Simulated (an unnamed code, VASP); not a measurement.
Tl2S3: VASP beside the unnamed code

File INCAR:

```
SYSTEM = Tl2S3
PREC = Accurate ; ENCUT = 600
EDIFF = 1E-7 ; ISMEAR = 0
SIGMA = 0.1 ; LREAL = .False.
LASPH = .True. ; NELM = 60
ALGO = Normal ; ISIF = 3
LWAVE = .False. ; LCHARG = .False.
GGA = PE ; IBRION = 2
NSW = 90 ; EDIFFG = -0.04
```

KPOINTS

```
Automatic mesh
0
Gamma
  4 4 2
  0 0 0
```

POSCAR

```
Tl2S3
1.0
    4.2998714200      0.0000000000      0.0000000000
    0.0000000000      4.2998714200      0.0000000000
    0.0000000000      0.0000000000      8.6514251100
Tl S
2 3
Direct
    0.0000000000      0.5000000000      0.0000000000
    0.5000000000      0.0000000000      0.0000000000
    0.0000000000      0.0000000000      0.2263543700
    0.0000000000      0.0000000000      0.7736456300
    0.5000000000      0.5000000000      0.5000000000
```

Input for the unnamed code:

```yaml
crystal:
  lattice:
    - [4.29987142, 0.0, 0.0]
    - [0.0, 4.29987142, 0.0]
    - [0.0, 0.0, 8.65142511]
  atoms:
    - { symbol: Tl, position: [0.0, 0.5, 0.0] }
    - { symbol: Tl, position: [0.5, 0.0, 0.0] }
    - { symbol: S, position: [0.0, 0.0, 0.22635437] }
    - { symbol: S, position: [0.0, 0.0, 0.77364563] }
    - { symbol: S, position: [0.5, 0.5, 0.5] }
basis:
  ecutwfc: 420
kpoints:
  mp_grid: { grid: [4, 4, 2] }
hamiltonian:
  xc: pbe
scf:
  occupations: { method: gaussian, width: 0.1 }
  lower_state_search: "off"
output:
  forces: true
  stress: true
  eigenvalues: true
relax:
  adjacent_minimum: "off"
  f_tol: 0.04
  max_steps: 70
  cell: { stress_tol: 0.4 }
```

Alike in both runs: task relaxation of cell and atoms; functional PBE; k mesh 4 × 4 × 2; occupations gaussian, width 0.1 eV; no spin polarisation.

|  | VASP | unnamed code |
| --- | --- | --- |
| version | VASP 6.6.1 | unnamed code |
| potentials or method | VASP PAW PBE potentials, release 64 (Tl_d, S) | scalar-relativistic, plane waves, PAW |
| plane-wave cutoff (eV) | 600 | 420 |
| valence electrons in the cell | 44 | 44 |

```csv
,VASP,unnamed code,unnamed code less VASP
"gap on the k mesh at the Fermi level, each at its own relaxed structure (eV)",none,none,-
relaxed volume (Å³/atom),33.69,29.19,-4.496
relaxed length of the cell vector where the two differ most in proportion (Å),5.996,5.474,-0.5215
```

A gap of «none» marks a metal or a gap that the smearing closes. One of these differences is far larger than is usual between the two programs; its cause wasn't traced.

The k mesh is coarse, so the values compare programs but aren't converged. Neither program's run includes spin-orbit coupling.

Run times:

|  | VASP | unnamed code |
| --- | --- | --- |
| wall time | not given | 62 s |
| run on | 1 core | 1 thread |
| processor | Intel Xeon 6975P-C (Granite Rapids) | Arm Neoverse V1 |
| launch command | `mpirun -np 1 vasp_std > vasp.out` | `dft run input.yaml --threads 1 --pin off --max-ram 2560MiB --backend cpu --events-out ev --progress --plain --runs-dir out` |

Each run was timed once on a shared host, so it is rough. The unnamed code's time covers its whole relaxation, of 19 steps. The unnamed code was a development build.
